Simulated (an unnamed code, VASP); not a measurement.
## TaN: VASP beside the unnamed code

Contents of INCAR:

```
PREC = Accurate
ENCUT = 520
EDIFF = 1E-7
ISMEAR = 0
SIGMA = 0.15
LREAL = F
LASPH = T
NELM = 100
ALGO = Normal
ISIF = 2
LWAVE = F
LCHARG = F
GGA = PE
NBANDS = 15
```

Contents of KPOINTS:

```
Automatic mesh
0
Gamma
  18 18 16
```

POSCAR

```
TaN
1.0
    3.0387000000      0.0000000000      0.0000000000
   -1.5193500000      2.6315913945      0.0000000000
    0.0000000000      0.0000000000      2.6660000000
Ta N
1 1
Direct
    0.3333333333      0.6666666667      0.5000000000
    0.0000000000      0.0000000000      0.0000000000
```

Input for the unnamed code:

```yaml
crystal:
  lattice:
    - [3.0387, 0.0, 0.0]
    - [-1.51935, 2.6315913945, 0.0]
    - [0.0, 0.0, 2.666]
  atoms:
    - { symbol: Ta, position: [0.3333333333, 0.6666666667, 0.5] }
    - { symbol: "N", position: [0.0, 0.0, 0.0] }
basis:
  ecutwfc: 520.0
kpoints:
  mp_grid: { grid: [18, 18, 16] }
hamiltonian:
  xc: pbe
scf:
  occupations: { method: gaussian, width: 0.15 }
output:
  forces: true
  stress: true
  eigenvalues: true
```

Alike in both runs: task single point; functional PBE; k mesh 18 × 18 × 16; occupations gaussian, width 0.15 eV; no spin polarisation.

```csv
,VASP,unnamed code
version,VASP 6.6.1,unnamed code
potentials or method,"VASP PAW PBE potentials, release 64 (Ta_pv, N)","scalar-relativistic, plane waves, PAW"
plane-wave cutoff (eV),520,520
valence electrons in the cell,16,18
```

VASP gave:

```
gap on the k mesh at the Fermi level (eV)                     : none
pressure (GPa)                                                : 15.8
traceless stress, the component that is largest in VASP (GPa) : 53.17
```

Q: What did the unnamed code give for the same quantities?

A: gap on the k mesh at the Fermi level (eV): none; pressure (GPa): 15.0; traceless stress, the component that is largest in VASP (GPa): 52.98.

A gap of «none» marks a metal or a gap that the smearing closes. VASP's potentials hold 16 valence electrons a cell and the unnamed code's 18, so a difference there can come from the potentials and not from the codes.

Spin-orbit coupling is off throughout.

Run times:

|  | VASP | unnamed code |
| --- | --- | --- |
| wall time | not given | 10 s |
| run on | 1 core | 1 thread |
| processor | Intel Xeon 6975P-C (Granite Rapids) | Arm Neoverse V1 |
| launch command | `mpirun -np 1 vasp_std > vasp.out` | `dft run input.yaml --threads 1 --pin off --max-ram 2048MiB --backend cpu --events-out ev --progress --plain --runs-dir out` |

Each run was timed once on a host shared with other jobs, which can slow it. A time includes anything else that the run computed. The unnamed code was a development build. These times show the scale of the cost.
